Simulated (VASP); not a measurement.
# Be16C7F (a cell with a defect) in VASP: single point with PBEsol

Aim: the single point of Be16C7F (a cell with a defect) with PBEsol.

Program: VASP 6.6.1. These are calculated values, not measurements. Logs are shortened: lines on timing, memory, paths and dates and some standing lists are left out, and cuts for length are marked.

## (1) The cell of the first run

The cell holds a defect, 24 atoms: a = 6.096 Å, b = 6.096 Å, c = 6.096 Å, α = 60.00°, β = 60.00°, γ = 60.00°.

## (2) Single point, PBEsol

Contents of INCAR:

```
SYSTEM = Be16C7F
PREC = Accurate ; ENCUT = 520
EDIFF = 1E-6 ; ISMEAR = -1
SIGMA = 0.05 ; LREAL = .False.
LASPH = .True. ; NELM = 120
ALGO = Normal ; ISIF = 2
LWAVE = .False. ; LCHARG = .False.
GGA = PS ; NELECT = 66.0
NBANDS = 52 ; GGA_COMPAT = .False.
```

Contents of KPOINTS:

```
Automatic mesh
0
Gamma
  2 2 2
  0.5 0.5 0.5
```

Contents of POSCAR:

```
Be16C7F
1.0
    0.0000000000      4.3106380000      4.3106380000
    4.3106380000      0.0000000000      4.3106380000
    4.3106380000      4.3106380000      0.0000000000
Be C F
16 7 1
Direct
    0.8733970000      0.3704570000      0.3884780000
    0.3701830000      0.8730690000      0.8836580000
    0.3823120000      0.8767160000      0.3608790000
    0.8783920000      0.3803380000      0.8812410000
    0.3742220000      0.3778270000      0.8833910000
    0.8731590000      0.8681850000      0.3935870000
    0.1325280000      0.1204040000      0.1225500000
    0.6351800000      0.6274860000      0.6183780000
    0.3658230000      0.3790350000      0.3728360000
    0.8853380000      0.8600390000      0.8730930000
    0.1204340000      0.1344080000      0.6304670000
    0.6289620000      0.6286290000      0.1104630000
    0.1280400000      0.6334360000      0.1207420000
    0.6173030000      0.1123800000      0.6407290000
    0.6078390000      0.1375850000      0.1244720000
    0.1172800000      0.6234020000      0.6351020000
    0.9979900000      0.0124880000      0.9864920000
    0.0043220000      0.9974110000      0.5025640000
    0.5109310000      0.4881020000      0.9932450000
    0.0020310000      0.5011780000      0.0039150000
    0.5036560000      0.9798010000      0.4970700000
    0.5025530000      0.0058430000      0.9864570000
    0.9964020000      0.4920940000      0.5024820000
    0.5139080000      0.5068790000      0.4930920000
```

Potentials or basis: VASP PAW PBE potentials, release 64 (Be, C, F).

On the command line:

```bash
> cat potpaw_PBE.64/Be/POTCAR potpaw_PBE.64/C/POTCAR potpaw_PBE.64/F/POTCAR > POTCAR
> mpirun -np 1 vasp_std > vasp.out
```

OUTCAR:

```text
SYSTEM = Be16C7F
   PREC = Accurate
   ENCUT = 520
   EDIFF = 1E-6
   ISMEAR = -1
   LREAL = .False.
   LASPH = .True.
   NELM = 120
   ISIF = 2
   GGA = PS
   NELECT = 66.0

 ion  position               nearest neighbor table
   1  0.873  0.370  0.388-  23 1.79  24 1.79  18 1.86  20 1.91   8 2.10  11 2.11  14 2.22   7 2.22
                            13 2.23  12 2.25
   2  0.370  0.873  0.884-  22 1.83  17 1.86  19 1.92  21 1.93  13 2.08  12 2.10   7 2.10  14 2.10
                            11 2.17   8 2.20
   3  0.382  0.877  0.361-  21 1.80  24 1.84  22 1.86  18 1.88  15 2.10   7 2.10  12 2.15   8 2.20
                            16 2.24  11 2.27
   4  0.878  0.380  0.881-  20 1.83  19 1.83  17 1.83  23 1.89  12 2.06  16 2.08   7 2.14  11 2.14
                             8 2.18  15 2.22
   5  0.374  0.378  0.883-  19 1.78  20 1.85  22 1.86  24 1.94  15 2.05  13 2.13   7 2.15  16 2.18
                            14 2.19   8 2.20
   6  0.873  0.868  0.394-  18 1.84  21 1.85  23 1.88  17 2.03   8 2.07  16 2.09  14 2.12  13 2.19
                             7 2.21  15 2.30
   7  0.133  0.120  0.123-  22 1.84  17 1.89  18 1.89  20 1.90   2 2.10   3 2.10   4 2.14   5 2.15
                             6 2.21   1 2.22
   8  0.635  0.627  0.618-  21 1.76  23 1.80  24 1.83  19 1.87   6 2.07   1 2.10   4 2.18   3 2.20
                             5 2.20   2 2.20
   9  0.366  0.379  0.373-  23 1.84  19 1.89  24 1.97  21 1.99  15 2.11  13 2.11  11 2.11  16 2.18
                            12 2.21  14 2.24
  10  0.885  0.860  0.873-  20 1.79  18 1.85  17 1.89  22 1.91  16 2.05  12 2.10  13 2.12  14 2.16
                            11 2.20  15 2.28
  11  0.120  0.134  0.630-  17 1.77  23 1.78  18 1.90  21 1.92   1 2.11   9 2.11   4 2.14   2 2.17
                            10 2.20   3 2.27
[... 20 lines left out ...]
  22  0.503  0.006  0.986-  14 1.72   2 1.83   7 1.84   5 1.86   3 1.86  15 1.87  12 1.88  10 1.91

  23  0.996  0.492  0.502-  11 1.78   1 1.79   8 1.80   9 1.84   6 1.88   4 1.89  13 1.90  16 1.92

  24  0.514  0.507  0.493-   1 1.79   8 1.83   3 1.84  12 1.91   5 1.94  14 1.97   9 1.97  16 1.98

  LATTYP: Found a face centered cubic cell.
 ALAT       =     8.6212760000

  Lattice vectors:

 A1 = (   0.0000000000,   4.3106380000,   4.3106380000)
 A2 = (   4.3106380000,   0.0000000000,   4.3106380000)
 A3 = (   4.3106380000,   4.3106380000,   0.0000000000)

Analysis of symmetry for initial positions (statically):
=====================================================================
 Subroutine PRICEL returns:
 Original cell was already a primitive cell.

 Routine SETGRP: Setting up the symmetry group for a
 face centered cubic supercell.

 Subroutine GETGRP returns: Found  1 space group operations
 (whereof  1 operations were pure point group operations)
 out of a pool of 48 trial point group operations.

The static configuration has the point symmetry C_1 .

Analysis of symmetry for dynamics (positions and initial velocities):
=====================================================================
 Subroutine PRICEL returns:
 Original cell was already a primitive cell.

 Routine SETGRP: Setting up the symmetry group for a
 face centered cubic supercell.

 Subroutine GETGRP returns: Found  1 space group operations
 (whereof  1 operations were pure point group operations)
 out of a pool of 48 trial point group operations.

The dynamic configuration has the point symmetry C_1 .

 Subroutine INISYM returns: Found  1 space group operations
 (whereof  1 operations are pure point group operations),
 and found     1 'primitive' translations

----------------------------------------------------------------------------------------

                                     Primitive cell

  volume of cell :     160.1971

  direct lattice vectors                    reciprocal lattice vectors
     0.000000000  4.310638000  4.310638000    -0.115992111  0.115992111  0.115992111
     4.310638000  0.000000000  4.310638000     0.115992111 -0.115992111  0.115992111
     4.310638000  4.310638000  0.000000000     0.115992111  0.115992111 -0.115992111

  length of vectors
     6.096162722  6.096162722  6.096162722     0.200904229  0.200904229  0.200904229

  position of ions in fractional coordinates (direct lattice)
     0.873397000  0.370457000  0.388478000
     0.370183000  0.873069000  0.883658000
     0.382312000  0.876716000  0.360879000
     0.878392000  0.380338000  0.881241000
     0.374222000  0.377827000  0.883391000
     0.873159000  0.868185000  0.393587000
[... 16 lines left out ...]
     0.996402000  0.492094000  0.502482000
     0.513908000  0.506879000  0.493092000

  ion indices of the primitive-cell ions
   primitive index   ion index
                 1           1
                 2           2
                 3           3
                 4           4
                 5           5
                 6           6
[... 16 lines left out ...]
                23          23
                24          24

----------------------------------------------------------------------------------------

 KPOINTS: Automatic mesh

Automatic generation of k-mesh.
 Grid dimensions read from file:
 generate k-points for:    2    2    2

 Generating k-lattice:

  Cartesian coordinates                     Fractional coordinates (reciprocal lattice)
    -0.057996055  0.057996055  0.057996055     0.500000000  0.000000000  0.000000000
     0.057996055 -0.057996055  0.057996055     0.000000000  0.500000000  0.000000000
     0.057996055  0.057996055 -0.057996055     0.000000000  0.000000000  0.500000000

  Length of vectors
     0.100452114  0.100452114  0.100452114

  Shift w.r.t. Gamma in fractional coordinates (k-lattice)
     0.500000000  0.500000000  0.500000000

 Subroutine IBZKPT returns following result:
 ===========================================

 Found     16 irreducible k-points:

 Following reciprocal coordinates:
            Coordinates               Weight
  0.250000  0.250000  0.250000      2.000000
  0.250000  0.000000  0.000000      2.000000
  0.000000  0.000000 -0.250000      2.000000
  0.000000  0.250000  0.000000      2.000000
 -0.250000  0.250000  0.250000      2.000000
  0.250000 -0.250000  0.250000      2.000000
[... 8 lines left out ...]
  0.000000  0.250000  0.500000      2.000000
  0.500000  0.250000  0.000000      2.000000
   k-points           NKPTS =     16   k-points in BZ     NKDIM =     16   number of bands    NBANDS=     52
   number of dos      NEDOS =    301   number of ions     NIONS =     24
   total plane-waves  NPLWV = 110592
   dimension x,y,z NGX =    48 NGY =   48 NGZ =   48
   dimension x,y,z NGXF=    96 NGYF=   96 NGZF=   96
   ions per type =              16   7   1
   NGX,Y,Z   is equivalent  to a cutoff of  13.09, 13.09, 13.09 a.u.
   NGXF,Y,Z  is equivalent  to a cutoff of  26.18, 26.18, 26.18 a.u.
 SYSTEM =  Be16C7F
   PREC   = accura    normal or accurate (medium, high low for compatibility)
   ISTART =      0    job   : 0-new  1-cont  2-samecut
   ICHARG =      2    charge: 1-file 2-atom 10-const
   ISPIN  =      1    spin polarized calculation?
   LNONCOLLINEAR =      F non collinear calculations
   LSORBIT =      F    spin-orbit coupling
   LASPH  =      T    aspherical Exc in radial PAW
   ENCUT  =  520.0 eV  38.22 Ry    6.18 a.u.  11.33 11.33 11.33*2*pi/ulx,y,z
   NELM   =    120;   NELMIN=  2; NELMDL= -5     # of ELM steps
   EDIFF  = 0.1E-05   stopping-criterion for ELM
   LREAL  =      F    real-space projection
   EDIFFG = 0.1E-04   stopping-criterion for IOM
   NSW    =      0    number of steps for IOM
   IBRION =     -1    ionic relax: 0-MD 1-quasi-New 2-CG
   NFREE  =      0    steps in history (QN), initial steepest desc. (CG)
   ISIF   =      2    stress and relaxation
   ISYM   =      2    0-nonsym 1-usesym 2-fastsym
   POTIM  = 0.5000    time-step for ionic-motion
   TEBEG  =    0.0;   TEEND  =   0.0 temperature during run
   PSTRESS=    0.0 pullay stress
   NELECT =      66.0000    total number of electrons
   NUPDOWN=      -1.0000    fix difference up-down
   EMIN   =  10.00;   EMAX   =-10.00  energy-range for DOS
   EFERMI =   0.00;   METHOD = LEGACY
   ISMEAR =    -1;   SIGMA  =   0.05  broadening in eV -4-tet -1-fermi 0-gaus
   EFERMI_NEDOS =   21; number of points for ismear=-14 and -15
   IALGO  =     38    algorithm
   IMIX   =      4    mixing-type and parameters
     AMIX     =   0.40;   BMIX     =  1.00
     AMIX_MAG =   1.60;   BMIX_MAG =  1.00
  volume/ion in A,a.u.               =       6.67        45.04
  Fermi-wavevector in a.u.,A,eV,Ry     =   1.218161  2.301990 20.189897  1.483916
  Thomas-Fermi vector in A             =   2.353457
   LORBIT       =      0    0 simple, 1 ext, 2 COOP (PROOUT), +10 PAW based schemes
   GGA     = PS    functional components
   LHFCALC =     F    Hartree Fock is set to
   AEXX    =    0.0000 exact exchange contribution
   IVDW    =     0    specifies the selected vdW correction
   LEPSILON=     F    determine dielectric tensor
   LRPA    =     F    only Hartree local field effects (RPA)
 non-spin polarized calculation
  energy-cutoff  :      520.00
  volume of cell :      160.20
 maximum number of plane-waves:      4321
 NGX is ok and might be reduce to    48

 number of electron      66.0000003 magnetization

 Free energy of the ion-electron system (eV)
  ---------------------------------------------------
  ext. energy  EPLUGINS =         0.00000000
  ---------------------------------------------------
  free energy    TOTEN  =      -144.72974313 eV

  energy without entropy =     -144.72974302  energy(sigma->0) =     -144.72974307

 E-fermi :   9.0485     XC(G=0): -11.5159

 val. band max:        8.2283096109   @ k =   0.2500   0.0000   0.5000
 cond. band min:       9.8252070354   @ k =   0.0000   0.2500   0.0000
 fundamental gap:      1.5968974246
 Fermi energy:         9.0485498070

 k-point     1 :       0.2500    0.2500    0.2500
  band No.  band energies     occupation
      1     -21.2666      2.00000
      2      -6.6801      2.00000
      3      -5.1662      2.00000
      4      -4.5514      2.00000
      5      -4.4325      2.00000
      6      -4.1206      2.00000
[... 757 lines left out ...]
     44      13.7800      0.00000
     45      13.9660      0.00000
 [bands above 45 left out]

------------------------ aborting loop because EDIFF is reached ----------------------------------------

  FORCE on cell =-STRESS in cart. coord.  units (eV):
  Direction    XX          YY          ZZ          XY          YZ          ZX
  --------------------------------------------------------------------------------------
  -------------------------------------------------------------------------------------
  Total       -1.0122746      1.1473019      1.1664733      0.8797417     -0.5301375     -0.3083700
  in kB      -10.1240500     11.4744966     11.6662349      8.7985500     -5.3020573     -3.0840975
  external PRESSURE =       4.3388938 kB  Pullay stress =       0.0000000 kB

 VOLUME and BASIS-vectors are now :
 -----------------------------------------------------------------------------
  energy-cutoff  :      520.00
  volume of cell :      160.20
      direct lattice vectors                 reciprocal lattice vectors
     0.000000000  4.310638000  4.310638000    -0.115992111  0.115992111  0.115992111
     4.310638000  0.000000000  4.310638000     0.115992111 -0.115992111  0.115992111
     4.310638000  4.310638000  0.000000000     0.115992111  0.115992111 -0.115992111

 POSITION                                       TOTAL-FORCE (eV/Angst)
 -----------------------------------------------------------------------------------
      3.27149      5.43949      5.36180        -2.526042      1.213147      1.549790
      7.57261      5.40485      5.35921        -0.585153     -0.894664     -0.009583
      5.33482      3.20363      5.42721         2.061763     -1.464822      0.966817
      5.43821      7.58514      5.42593        -0.866645     -0.054931     -0.799709
      5.43665      5.42111      3.24181         0.935025      0.910296     -1.758948
      5.43904      5.46048      7.50630        -0.569979     -1.161352      0.730002
[... 16 lines left out ...]
      4.28726      6.46115      6.41637         0.559946      0.110268      1.372856
      4.31051      4.34081      4.40024        -0.030900      0.303917      0.645742
 -----------------------------------------------------------------------------------
    total drift:                               -0.000147      0.000527      0.000092

  FREE ENERGIE OF THE ION-ELECTRON SYSTEM (eV)
  ---------------------------------------------------
  free  energy   TOTEN  =      -144.7297431277 eV

  energy  without entropy=     -144.7297430161  energy(sigma->0) =     -144.72974307
```

It took 7.4 min on 1 thread of Intel Xeon (Emerald Rapids), shared host; peak memory 0.37 GiB.

What came out:

```yaml
Free_energy: -144.7297 eV
Largest_force: 3.202 eV/Å
```

Forces in eV/Å, atoms in the order of the input:
```
Be  -2.526  1.213  1.550
Be  -0.585 -0.895 -0.010
Be   2.062 -1.465  0.967
Be  -0.867 -0.055 -0.800
Be   0.935  0.910 -1.759
Be  -0.570 -1.161  0.730
Be   0.467 -0.492 -0.508
Be   1.891  1.634  0.790
Be  -1.750 -1.013 -1.586
Be   1.372 -0.273  0.953
Be  -0.991  0.396 -0.638
Be  -1.418 -1.217  1.228
Be   0.347 -0.266 -0.425
Be  -2.182  0.763 -0.835
Be  -1.235  1.581  0.305
Be   0.950 -1.531 -1.143
C    0.264  1.617 -0.848
C   -0.342 -0.433 -0.301
C    1.929 -0.502  0.490
C   -0.167  0.076 -0.324
C    1.479 -0.190  1.104
C    0.408  0.888 -0.958
C    0.560  0.110  1.373
F   -0.031  0.304  0.646
```

Caveat: the k points lie up to 0.63 Å⁻¹ apart; the cell carries a net charge on a neutralising background, which shifts energy and pressure; the cell is charged against a uniform background, so pressure and absolute levels hang on convention; the PAW data sets were made with another functional, which shifts forces and pressure a little.
